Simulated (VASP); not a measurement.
# Cu in VASP: notebook

The runs below take Cu through single point, with LDA.

Program: VASP 6.6.1. These are calculated values, not measurements. Logs are shortened: lines on timing, memory, paths and dates and some standing lists are left out, and cuts for length are marked.

## (1) The cell of the first run

The cell holds a slab with vacuum, 3 atoms: a = 2.487 Å, b = 2.487 Å, c = 20.062 Å, α = 90.00°, β = 90.00°, γ = 120.00°.

## (2) Single point, LDA

Contents of INCAR:

```
SYSTEM = Cu
ALGO = Normal
DIPOL = 0.5 0.5 0.500
EDIFF = 1E-6
ENCUT = 520
GGA = CA
GGA_COMPAT = .False.
IDIPOL = 3
ISIF = 2
ISMEAR = -1
LASPH = .True.
LCHARG = .False.
LDIPOL = .True.
LREAL = .False.
LWAVE = .False.
NBANDS = 24
NELM = 120
NELMDL = -8
PREC = Accurate
SIGMA = 0.05
```

Contents of KPOINTS:

```
k-points
0
Gamma
  17 17 1
  0 0 0
```

Contents of POSCAR:

```
Cu
1.0
    2.4873748555      0.0000000000      0.0000000000
   -1.2436874278      2.1541298136      0.0000000000
    0.0000000000      0.0000000000     20.0619000000
Cu
3
Direct
    0.1666666667      0.3333333333      0.4002530736
    0.5000000000      1.0000000000      0.5000000120
    0.8333333333      0.6666666667      0.5997469141
```

Potentials or basis: VASP PAW LDA potentials, release 64 (Cu).

Launch:

```console
$ cat potpaw_LDA.64/Cu/POTCAR > POTCAR
$ mpirun -np 1 vasp_std > vasp.out
```

OUTCAR:

```text
SYSTEM = Cu
   EDIFF = 1E-6
   ENCUT = 520
   GGA = CA
   ISIF = 2
   ISMEAR = -1
   LASPH = .True.
   LREAL = .False.
   NELM = 120
   NELMDL = -8
   PREC = Accurate

 ion  position               nearest neighbor table
   1  0.167  0.333  0.400-   2 2.46   2 2.46   2 2.46
   2  0.500  0.000  0.500-   3 2.46   3 2.46   3 2.46   1 2.46   1 2.46   1 2.46
   3  0.833  0.667  0.600-   2 2.46   2 2.46   2 2.46

  LATTYP: Found a hexagonal cell.
 ALAT       =     2.4873748555
 C/A-ratio  =     8.0654911967

  Lattice vectors:

 A1 = (   2.4873748555,   0.0000000000,   0.0000000000)
 A2 = (  -1.2436874278,   2.1541298136,   0.0000000000)
 A3 = (   0.0000000000,   0.0000000000,  20.0619000000)

Analysis of symmetry for initial positions (statically):
=====================================================================
 Subroutine PRICEL returns:
 Original cell was already a primitive cell.

 Routine SETGRP: Setting up the symmetry group for a
 hexagonal supercell.

 Subroutine GETGRP returns: Found 12 space group operations
 (whereof  4 operations were pure point group operations)
 out of a pool of 24 trial point group operations.

The static configuration has the point symmetry C_2h.
 The point group associated with its full space group is D_3d.

Analysis of symmetry for dynamics (positions and initial velocities):
=====================================================================
 Subroutine PRICEL returns:
 Original cell was already a primitive cell.

 Routine SETGRP: Setting up the symmetry group for a
 hexagonal supercell.

 Subroutine GETGRP returns: Found 12 space group operations
 (whereof  4 operations were pure point group operations)
 out of a pool of 24 trial point group operations.

The dynamic configuration has the point symmetry C_2h.
 The point group associated with its full space group is D_3d.

 Subroutine INISYM returns: Found 12 space group operations
 (whereof  4 operations are pure point group operations),
 and found     1 'primitive' translations

----------------------------------------------------------------------------------------

                                     Primitive cell

  volume of cell :     107.4942

  direct lattice vectors                    reciprocal lattice vectors
     2.487374856  0.000000000  0.000000000     0.402030276  0.232112288  0.000000000
    -1.243687428  2.154129814  0.000000000     0.000000000  0.464224576  0.000000000
     0.000000000  0.000000000 20.061900000     0.000000000  0.000000000  0.049845727

  length of vectors
     2.487374856  2.487374856 20.061900000     0.464224576  0.464224576  0.049845727

  position of ions in fractional coordinates (direct lattice)
     0.166666667  0.333333333  0.400253074
     0.500000000  0.000000000  0.500000012
     0.833333333  0.666666667  0.599746914

  ion indices of the primitive-cell ions
   primitive index   ion index
                 1           1
                 2           2
                 3           3

----------------------------------------------------------------------------------------

 KPOINTS: k-points

Automatic generation of k-mesh.
 Grid dimensions read from file:
 generate k-points for:   17   17    1

 Generating k-lattice:

  Cartesian coordinates                     Fractional coordinates (reciprocal lattice)
     0.023648840  0.013653664  0.000000000     0.058823529 -0.000000000  0.000000000
     0.000000000  0.027307328  0.000000000     0.000000000  0.058823529  0.000000000
     0.000000000  0.000000000  0.049845727     0.000000000  0.000000000  1.000000000

  Length of vectors
     0.027307328  0.027307328  0.049845727

  Shift w.r.t. Gamma in fractional coordinates (k-lattice)
     0.000000000  0.000000000  0.000000000

 Subroutine IBZKPT returns following result:
 ===========================================

 Found     33 irreducible k-points:

 Following reciprocal coordinates:
            Coordinates               Weight
  0.000000  0.000000  0.000000      1.000000
  0.058824  0.000000  0.000000      6.000000
  0.117647 -0.000000  0.000000      6.000000
  0.176471  0.000000  0.000000      6.000000
  0.235294 -0.000000  0.000000      6.000000
  0.294118 -0.000000  0.000000      6.000000
[... 16 lines left out ...]
  0.411765  0.117647  0.000000     12.000000
  0.176471  0.176471  0.000000      6.000000
 [... further k-points ...]
   k-points           NKPTS =     33   k-points in BZ     NKDIM =     33   number of bands    NBANDS=     24
   number of dos      NEDOS =    301   number of ions     NIONS =      3
   total plane-waves  NPLWV =  48600
   dimension x,y,z NGX =    18 NGY =   18 NGZ =  150
   dimension x,y,z NGXF=    36 NGYF=   36 NGZF=  300
   ions per type =               3
   NGX,Y,Z   is equivalent  to a cutoff of  12.03, 12.03, 12.43 a.u.
   NGXF,Y,Z  is equivalent  to a cutoff of  24.06, 24.06, 24.86 a.u.
 SYSTEM =  Cu
   PREC   = accura    normal or accurate (medium, high low for compatibility)
   ISTART =      0    job   : 0-new  1-cont  2-samecut
   ICHARG =      2    charge: 1-file 2-atom 10-const
   ISPIN  =      1    spin polarized calculation?
   LNONCOLLINEAR =      F non collinear calculations
   LSORBIT =      F    spin-orbit coupling
   LASPH  =      T    aspherical Exc in radial PAW
   ENCUT  =  520.0 eV  38.22 Ry    6.18 a.u.   4.62  4.62 37.30*2*pi/ulx,y,z
   NELM   =    120;   NELMIN=  2; NELMDL= -8     # of ELM steps
   EDIFF  = 0.1E-05   stopping-criterion for ELM
   LREAL  =      F    real-space projection
   EDIFFG = 0.1E-04   stopping-criterion for IOM
   NSW    =      0    number of steps for IOM
   IBRION =     -1    ionic relax: 0-MD 1-quasi-New 2-CG
   NFREE  =      0    steps in history (QN), initial steepest desc. (CG)
   ISIF   =      2    stress and relaxation
   ISYM   =      2    0-nonsym 1-usesym 2-fastsym
   POTIM  = 0.5000    time-step for ionic-motion
   TEBEG  =    0.0;   TEEND  =   0.0 temperature during run
   PSTRESS=    0.0 pullay stress
   NELECT =      33.0000    total number of electrons
   NUPDOWN=      -1.0000    fix difference up-down
   EMIN   =  10.00;   EMAX   =-10.00  energy-range for DOS
   EFERMI =   0.00;   METHOD = LEGACY
   ISMEAR =    -1;   SIGMA  =   0.05  broadening in eV -4-tet -1-fermi 0-gaus
   EFERMI_NEDOS =   21; number of points for ismear=-14 and -15
   IALGO  =     38    algorithm
   IMIX   =      4    mixing-type and parameters
     AMIX     =   0.40;   BMIX     =  1.00
     AMIX_MAG =   1.60;   BMIX_MAG =  1.00
  volume/ion in A,a.u.               =      35.83       241.80
  Fermi-wavevector in a.u.,A,eV,Ry     =   1.104378  2.086972 16.594357  1.219651
  Thomas-Fermi vector in A             =   2.240850
   LORBIT       =      0    0 simple, 1 ext, 2 COOP (PROOUT), +10 PAW based schemes
   GGA     = CA    functional components
   LHFCALC =     F    Hartree Fock is set to
   AEXX    =    0.0000 exact exchange contribution
   IVDW    =     0    specifies the selected vdW correction
   LEPSILON=     F    determine dielectric tensor
   LRPA    =     F    only Hartree local field effects (RPA)
 non-spin polarized calculation
  energy-cutoff  :      520.00
  volume of cell :      107.49
 maximum number of plane-waves:      2924
   NGX =  9   NGY =  9   NGZ = 75

 dipolmoment           0.000000      0.000000     -0.000000 electrons x Angstroem

 number of electron      32.9999988 magnetization

 dipolmoment           0.000000      0.000000      0.000000 electrons x Angstroem

 Free energy of the ion-electron system (eV)
  ---------------------------------------------------
  ext. energy  EPLUGINS =         0.00000000
  ---------------------------------------------------
  free energy    TOTEN  =       -12.96222269 eV

  energy without entropy =      -12.95667332  energy(sigma->0) =      -12.95944801

 E-fermi :  -1.0113     XC(G=0):  -5.0735

 val. band max:       -1.0811868577   @ k =   0.1176   0.1176   0.0000
 cond. band min:      -1.0019524810   @ k =   0.1765   0.0588   0.0000
 fundamental gap:      0.0792343767
 Fermi energy:        -1.0112980074

 k-point     1 :       0.0000    0.0000    0.0000
  band No.  band energies     occupation
      1     -10.2051      2.00000
      2      -8.0592      2.00000
      3      -6.5994      2.00000
      4      -4.2313      2.00000
      5      -4.2313      2.00000
      6      -4.2251      2.00000
[... 16 lines left out ...]
     23       6.2599      0.00000
     24       6.6471      0.00000

 k-point     2 :       0.0588    0.0000    0.0000
  band No.  band energies     occupation
      1     -10.0886      2.00000
      2      -7.9501      2.00000
      3      -6.5116      2.00000
      4      -4.3141      2.00000
      5      -4.2271      2.00000
      6      -4.1889      2.00000
[... 16 lines left out ...]
     23       6.3722      0.00000
     24       6.7429      0.00000

 k-point     3 :       0.1176   -0.0000    0.0000
  band No.  band energies     occupation
      1      -9.7442      2.00000
      2      -7.6338      2.00000
      3      -6.2636      2.00000
      4      -4.4806      2.00000
      5      -4.3125      2.00000
      6      -4.2305      2.00000
[... 16 lines left out ...]
     23       6.7087      0.00000
     24       7.0329      0.00000
[... 514 lines left out ...]
 k-point    23 :       0.4118    0.1176    0.0000
  band No.  band energies     occupation
      1      -6.0252      2.00000
      2      -5.8323      2.00000
      3      -5.4657      2.00000
      4      -5.2495      2.00000
      5      -4.7425      2.00000
      6      -4.2477      2.00000
[... 16 lines left out ...]
     23       9.9045      0.00000
     24      10.5069      0.00000

 k-point    24 :       0.1765    0.1765    0.0000
  band No.  band energies     occupation
      1      -7.4375      2.00000
      2      -5.9888      2.00000
      3      -5.1308      2.00000
      4      -5.0185      2.00000
      5      -4.6094      2.00000
      6      -4.4194      2.00000
[... 16 lines left out ...]
     23       9.2401      0.00000
     24       9.2969      0.00000

 [... further k-points ...]

------------------------ aborting loop because EDIFF is reached ----------------------------------------

 vacuum level on the upper side and lower side of the slab       (xc-potential included)        -0.142        -0.142

  FORCE on cell =-STRESS in cart. coord.  units (eV):
  Direction    XX          YY          ZZ          XY          YZ          ZX
  --------------------------------------------------------------------------------------
  -------------------------------------------------------------------------------------
  Total       -1.1863492     -1.1863492      0.1160559      0.0000000     -0.0000000     -0.0000000
  in kB      -17.6822666    -17.6822666      1.7297865      0.0000000     -0.0000000     -0.0000000
  external PRESSURE =     -11.2115823 kB  Pullay stress =       0.0000000 kB

 VOLUME and BASIS-vectors are now :
 -----------------------------------------------------------------------------
  energy-cutoff  :      520.00
  volume of cell :      107.49
      direct lattice vectors                 reciprocal lattice vectors
     2.487374856  0.000000000  0.000000000     0.402030276  0.232112288  0.000000000
    -1.243687428  2.154129814  0.000000000     0.000000000  0.464224576  0.000000000
     0.000000000  0.000000000 20.061900000     0.000000000  0.000000000  0.049845727

 POSITION                                       TOTAL-FORCE (eV/Angst)
 -----------------------------------------------------------------------------------
      0.00000      0.71804      8.02984        -0.000000      0.000000     -0.036330
      1.24369      0.00000     10.03095        -0.000000      0.000000      0.000000
      1.24369      1.43609     12.03206         0.000000     -0.000000      0.036330
 -----------------------------------------------------------------------------------
    total drift:                                0.000000     -0.000000      0.000001

  FREE ENERGIE OF THE ION-ELECTRON SYSTEM (eV)
  ---------------------------------------------------
  free  energy   TOTEN  =       -12.9622226948 eV

  energy  without entropy=      -12.9566733247  energy(sigma->0) =      -12.95944801

 vacuum level on the upper side and lower side of the slab         4.065         4.065
```

Wall time 2.3 min (1 thread of Intel Xeon (Emerald Rapids), shared host); peak memory 0.21 GiB.

What came out:

| Quantity | Value |
| --- | --- |
| Free energy | -12.9622 eV |
| Largest force | 0.036 eV/Å |
| Band gap on the k mesh | zero (an odd number of electrons rules out a gap without spin polarisation) |

Forces on the atoms (eV/Å):
```
Cu   0.000  0.000 -0.036
Cu   0.000  0.000  0.000
Cu   0.000  0.000  0.036
```

[end of part 1 of 2]

The gap in the log of VASP goes by the Fermi energy; the results here count the filled bands.